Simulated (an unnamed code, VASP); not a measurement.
## Two plane-wave programs on Ba3Mg

```
Ba Mg
1.0
     5.04822    0.00000    0.00000
     0.00000    5.04822    0.00000
     0.00000    0.00000    5.04822
Ba Mg
3 1
Direct
  0.00000 0.50000 0.50000
  0.50000 0.00000 0.50000
  0.50000 0.50000 0.00000
  0.00000 0.00000 0.00000
```

Alike in both runs: task relaxation of cell and atoms; functional PBE; k mesh 4 × 4 × 4; occupations gaussian, width 0.1 eV; no spin polarisation.

|  | VASP | unnamed code |
| --- | --- | --- |
| version | VASP 6.6.1 | unnamed code |
| potentials or method | VASP PAW PBE potentials, release 64 (Ba_sv, Mg_sv), cutoff 750 eV | scalar-relativistic, plane waves, PAW |
| valence electrons in the cell | 40 | 40 |

The unnamed code gave:

| Quantity | Value |
| --- | --- |
| gap on the k mesh at the Fermi level, each at its own relaxed structure (eV) | none |
| relaxed volume (Å³/atom) | 50.03 |
| relaxed cell length with the largest relative difference (Å) | 5.849 |

Question: Which values does VASP return?

Answer: gap on the k mesh at the Fermi level, each at its own relaxed structure (eV): none; relaxed volume (Å³/atom): 50.49; relaxed cell length with the largest relative difference (Å): 5.867.

A gap of «none» marks a metal or a gap that the smearing closes.

Neither program's run includes spin-orbit coupling. Noted on VASP's run: the volume moved by over 15 %.

Cost of the runs:

- unnamed code: 17 s of wall time on 1 thread of an Arm Neoverse V2, started by `dft run input.yaml --threads 1 --pin off --max-ram 2560MiB --backend cpu --events-out ev --progress --plain --runs-dir out`.

Each run was timed once on a host shared with other jobs, which can slow it. The unnamed code's time covers its whole relaxation, of 7 steps. The unnamed code was a development build.
